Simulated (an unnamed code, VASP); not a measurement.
# Ge2Sb2O in VASP and in the unnamed code

The input INCAR:

```
SYSTEM = Ge2Sb2O
PREC = Accurate ; ENCUT = 600
EDIFF = 1E-7 ; ISMEAR = 0
SIGMA = 0.1 ; LREAL = .FALSE.
LASPH = .TRUE. ; NELM = 120
ALGO = Normal ; ISIF = 3
LWAVE = .FALSE. ; LCHARG = .FALSE.
GGA = PE ; IBRION = 2
NSW = 90 ; EDIFFG = -0.04
GGA_COMPAT = .FALSE. ; NELMIN = 4
```

Contents of KPOINTS:

```
regular mesh
0
G
  6 6 2
  0 0 0
```

Contents of POSCAR:

```
Ge2Sb2O
1.0
    3.6728994600      0.0000000000      0.0000000000
   -1.8364497300      3.1808242400      0.0000000000
    0.0000000000      0.0000000000      9.3123244400
Ge Sb O
2 2 1
Direct
    0.3333333300      0.6666666700      0.0000000000
    0.6666666700      0.3333333300      0.0000000000
    0.0000000000      0.0000000000      0.7732694500
    0.0000000000      0.0000000000      0.2267305500
    0.0000000000      0.0000000000      0.0000000000
```

Input for the unnamed code:

```yaml
crystal:
  lattice:
    - [3.67289946, 0.0, 0.0]
    - [-1.83644973, 3.18082424, 0.0]
    - [0.0, 0.0, 9.31232444]
  atoms:
    - { symbol: Ge, position: [0.33333333, 0.66666667, 0.0] }
    - { symbol: Ge, position: [0.66666667, 0.33333333, 0.0] }
    - { symbol: Sb, position: [0.0, 0.0, 0.77326945] }
    - { symbol: Sb, position: [0.0, 0.0, 0.22673055] }
    - { symbol: O, position: [0.0, 0.0, 0.0] }
basis:
  ecutwfc: 420
kpoints:
  mp_grid: { grid: [6, 6, 2] }
hamiltonian:
  xc: pbe
scf:
  occupations: { method: gaussian, width: 0.1 }
  lower_state_search: "off"
output:
  forces: true
  stress: true
  eigenvalues: true
relax:
  adjacent_minimum: "off"
  f_tol: 0.04
  max_steps: 70
  cell: { stress_tol: 0.4 }
```

Alike in both runs: task relaxation of cell and atoms; functional PBE; k mesh 6 × 6 × 2; occupations gaussian, width 0.1 eV; no spin polarisation.

```csv
,VASP,unnamed code
version,VASP 6.6.1,unnamed code
potentials or method,"VASP PAW PBE potentials, release 64 (Ge_d, Sb, O), cutoff 600 eV","scalar-relativistic, plane waves, PAW"
valence electrons in the cell,44,64
```

```tsv
	VASP	unnamed code	unnamed code less VASP
gap on the k mesh at the Fermi level, each at its own relaxed structure (eV)	none	none	-
relaxed volume (Å³/atom)	33.11	27.60	-5.509
relaxed cell length with the largest relative difference (Å)	8.794	7.008	-1.7861
```

A gap of «none» marks a metal or a gap that the smearing closes. One of these differences is far larger than is usual between the two programs; its cause wasn't traced. VASP's potentials hold 44 valence electrons a cell and the unnamed code's 64, so a difference there can come from the potentials and not from the codes.

Neither program's run includes spin-orbit coupling. Noted on VASP's run: the volume moved by over 15 %.

Cost of the runs:

- unnamed code: 79 s of wall time on 1 thread of an Intel Xeon 6975P-C (Granite Rapids), started by `dft run input.yaml --threads 1 --pin off --max-ram 2560MiB --backend cpu --events-out ev --progress --plain --runs-dir out`.

Each time is that of a single run on a shared host, so it is rough. The unnamed code's time covers its whole relaxation, of 25 steps. The unnamed code was a development build.
